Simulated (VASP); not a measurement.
**Zr2SiC2: single point with PBE**

Crystal: Zr2SiC2.

```xyz
5
Lattice="3.9022 0.0000 0.0000 -1.8677 3.4789 0.0000 -0.1450 -2.1881 5.8009" Properties=species:S:1:pos:R:3 pbc="T T T"
Zr    0.0159    1.1433    1.1599
Zr    1.8042    0.1686    4.6413
Si   -1.6857    2.3045    2.9053
C    -0.1971   -1.0155    4.7432
C     1.9016    2.3657    1.0525
```

| Quantity | Value |
| --- | --- |
| Program | VASP 6.6.1 |
| Task | single point |
| Functional | PBE |
| Potentials or basis | VASP PAW PBE potentials, release 64 (Zr_sv, Si, C) |
| Cutoff | 600 eV |
| k mesh | 6 × 6 × 4 |
| Occupations | gaussian, width 0.1 eV |
| Spin | collinear spin |
| Starting moments | [1.0, 1.0, 0.0, 0.0, 0.0] μB |
| Dipole correction | no |
| Further INCAR settings | ALGO = Normal; EDIFF = 1e-06; NBANDS = 30 |

* Pressure: 0.1 GPa
* Largest force: 0.031 eV/Å
* Band gap on the k mesh: zero (filled and empty bands overlap)
* Net moment: 0.00 μB per cell
* Valence electrons inside the program's atomic spheres: Zr 9.86, 9.87; Si 1.69; C 2.42

Forces in eV/Å, atoms in the order of the input:
```
Zr   0.008  0.008  0.029
Zr  -0.020  0.007 -0.001
Si   0.004 -0.001 -0.017
C    0.008 -0.007 -0.008
C    0.000 -0.007 -0.002
```

Stress tensor (GPa, compression positive):
```
 0.19 -0.05  0.01
-0.05 -0.01  0.01
 0.01  0.01  0.02
```

Levels at points of the mesh, in eV from the Fermi level:
Spin up:
```tsv
k point	band 15	band 16	band 17	band 18	band 19	band 20	band 21	band 22
(0.00, 0.00, 0.00)	-3.68	-3.08	-2.24	0.58	0.61	1.85	1.89	2.79
(0.50, 0.00, 0.00)	-2.95	-2.50	-2.13	-0.51	0.62	1.05	1.30	2.30
(0.00, 0.50, 0.00)	-2.72	-1.87	-1.56	-0.81	0.52	1.79	2.21	2.56
(0.50, 0.50, 0.00)	-3.00	-2.51	-2.17	-0.43	0.51	0.93	1.26	2.42
(0.00, 0.00, 0.50)	-3.65	-3.50	-0.57	-0.39	1.05	1.52	1.79	1.93
(0.50, 0.00, 0.50)	-2.79	-1.91	-1.63	-0.76	0.65	1.70	2.43	2.60
(0.00, 0.50, 0.50)	-2.87	-2.43	-2.11	-0.60	0.73	0.97	1.40	2.23
(0.50, 0.50, 0.50)	-2.84	-1.94	-1.72	-0.63	0.84	1.44	2.62	2.64
```
Spin down:
| k point | band 15 | band 16 | band 17 | band 18 | band 19 | band 20 | band 21 | band 22 |
| --- | --- | --- | --- | --- | --- | --- | --- | --- |
| (0.00, 0.00, 0.00) | -3.68 | -3.08 | -2.24 | 0.58 | 0.61 | 1.85 | 1.89 | 2.79 |
| (0.50, 0.00, 0.00) | -2.95 | -2.50 | -2.13 | -0.51 | 0.62 | 1.05 | 1.30 | 2.30 |
| (0.00, 0.50, 0.00) | -2.72 | -1.87 | -1.56 | -0.81 | 0.52 | 1.79 | 2.21 | 2.56 |
| (0.50, 0.50, 0.00) | -3.00 | -2.51 | -2.17 | -0.43 | 0.51 | 0.93 | 1.26 | 2.42 |
| (0.00, 0.00, 0.50) | -3.65 | -3.50 | -0.57 | -0.39 | 1.05 | 1.52 | 1.79 | 1.93 |
| (0.50, 0.00, 0.50) | -2.79 | -1.91 | -1.63 | -0.76 | 0.65 | 1.70 | 2.43 | 2.60 |
| (0.00, 0.50, 0.50) | -2.87 | -2.43 | -2.11 | -0.60 | 0.73 | 0.97 | 1.40 | 2.23 |
| (0.50, 0.50, 0.50) | -2.84 | -1.94 | -1.72 | -0.63 | 0.84 | 1.44 | 2.62 | 2.64 |

It took 12 min on 1 thread of Intel Xeon 8259CL, with other jobs on the host, peak memory 0.49 GiB.
